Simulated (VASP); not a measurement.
SrO:

```xyz
2
Lattice="0.0000 2.6786 2.6786 2.6786 0.0000 2.6786 2.6786 2.6786 0.0000" Properties=species:S:1:pos:R:3 pbc="T T T"
Sr    0.0000    0.0000    0.0000
O     2.6786    2.6786    2.6786
```

| Item | Value |
| --- | --- |
| Program | VASP 6.6.1 |
| Task | relaxation of cell and atoms |
| Functional | LDA |
| Potentials or basis | VASP PAW LDA potentials, release 64 (Sr_sv, O) |
| Cutoff | 600 eV |
| k mesh | 8 × 8 × 8 |
| Occupations | fermi-dirac, width 0.0201 eV |
| Spin | no spin polarisation |

At the start: pressure -11.7 GPa; volume 19.22 Å³/atom.

Task: Where does the relaxation end?

Result: Over 3 steps the energy falls by 122.4 meV/atom and the volume is 16.34 Å³/atom (-15.0 %); space group Fm-3m (No. 225, to 0.1 Å) before and after.

The path:
| step | energy change (eV) | largest force (eV/Å) | pressure (GPa) | volume (Å³) |
| --- | --- | --- | --- | --- |
| 1 | 0.0000 | 0.0000 | -11.72 | 38.44 |
| 2 | -0.2186 | 0.0000 | 5.68 | 31.14 |
| 3 | -0.2448 | 0.0000 | 0.01 | 32.68 |

Final structure:
```
Sr O
1.0
     0.00000    2.53748    2.53748
     2.53748    0.00000    2.53748
     2.53748    2.53748    0.00000
Sr O
1 1
Direct
  0.00000 0.00000 0.00000
  0.50000 0.50000 0.50000
```

The LDA cell relaxation behind this (2 atoms in its input) took 48 s of wall time on one MPI rank of Intel Xeon 8481C. Launch command: `mpirun -np 1 vasp_std > vasp.out`. The host was shared with other jobs.
